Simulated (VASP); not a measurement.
A run of VASP 6.6.1 is set up as follows.

The input INCAR:

```
PREC = Accurate
ENCUT = 600
EDIFF = 1E-6
ISMEAR = -1
SIGMA = 0.15
LREAL = False
LASPH = True
NELM = 80
ALGO = Fast
ISIF = 4
LWAVE = False
LCHARG = False
IBRION = 2
NSW = 80
EDIFFG = -0.001
```

KPOINTS

```
Automatic mesh
0
Gamma
  16 16 6
```

The input POSCAR:

```
Al3Cu
1.0
    2.7425512947      0.0000000000      0.0000000000
    0.0000000000      2.7425512947      0.0000000000
    0.0000000000      0.0000000000      7.4477905506
Al Cu
3 1
Direct
    0.0000000000      0.0000000000      0.5000000000
    0.5000000000      0.5000000000      0.2200734760
    0.5000000000      0.5000000000      0.7799265240
    0.0000000000      0.0000000000      0.0000000000
```

Potentials or basis: VASP PAW LDA potentials, release 64 (Al, Cu).

The run is started by

```sh
$ cat potpaw_LDA.64/Al/POTCAR potpaw_LDA.64/Cu/POTCAR > POTCAR
$ mpirun -np 1 vasp_std > vasp.out
```

What does it give for the band gap on the k mesh?

Zero (bands 10 and 11 overlap by 6.42 eV).

Final structure:
```
Al Cu
1.0
     2.74263    0.00000    0.00000
     0.00000    2.74263    0.00000
     0.00000    0.00000    7.44738
Al Cu
3 1
Direct
  0.00000 0.00000 0.50000
  0.50000 0.50000 0.22154
  0.50000 0.50000 0.77846
  0.00000 0.00000 0.00000
```

Timing: the LDA cell relaxation behind this (4 atoms in its input) took 4.1 min of wall time on one MPI rank of Intel Xeon 6975P-C (Granite Rapids). The host was shared with other jobs, which can slow a run.
